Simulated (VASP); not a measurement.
# SiO: single point with PBE+D3(BJ)

The system is SiO, a slab with vacuum.

```
Si O
1.0
     4.43482    0.00000    0.00000
     0.00000    2.67474    0.00000
     0.00000    0.00000   21.71438
Si O
4 4
Direct
  0.16798 0.25000 0.30428
  0.66798 0.75000 0.20724
  0.91798 0.25000 0.59704
  0.41798 0.75000 0.50000
  0.39202 0.75000 0.26992
  0.89202 0.25000 0.24160
  0.69395 0.75000 0.56268
  0.19395 0.25000 0.53436
```

This cell differs from its parent crystal: layers slid over each other.

```
Program                : VASP 6.6.1
Task                   : single point
Functional             : PBE
Dispersion             : D3(BJ)
Potentials or basis    : VASP PAW PBE potentials, release 64 (Si, O)
Cutoff                 : 520 eV
k mesh                 : 6 × 10 × 1
Occupations            : gaussian, width 0.05 eV
Spin                   : no spin polarisation
Dipole correction      : yes
Further INCAR settings : ALGO = Normal; EDIFF = 1e-06; NBANDS = 30; NELMDL = -8
```

```yaml
Largest_force: 0.069 eV/Å
Band_gap_on_the_k_mesh: 1.44 eV
Dispersion_energy_per_atom: -0.131 eV
```

Forces on the atoms (eV/Å):
```
Si   0.010  0.000  0.068
Si   0.005  0.000  0.012
Si  -0.005  0.000 -0.012
Si  -0.010  0.000 -0.068
O   -0.011  0.000  0.016
O   -0.005  0.000 -0.001
O    0.005  0.000  0.001
O    0.011  0.000 -0.016
```

Levels at points of the mesh, in eV from the valence-band top:
```
           k point  band 18  band 19  band 20  band 21  band 22  band 23
(0.00, 0.00, 0.00)    -3.12    -1.32    -0.94     2.60     2.77     3.62
(0.50, 0.00, 0.00)    -2.48    -2.45    -2.33     2.63     2.68     2.92
(0.00, 0.50, 0.00)    -0.05     0.00     0.00     1.44     1.44     1.47
(0.50, 0.50, 0.00)    -0.34    -0.26    -0.26     1.97     1.97     2.10
```

Wall time 8.2 min on 1 thread of Intel Xeon 8259CL (shared host), peak memory 0.41 GiB.

Caveat: the cell differs from its parent crystal (layers slid over each other).
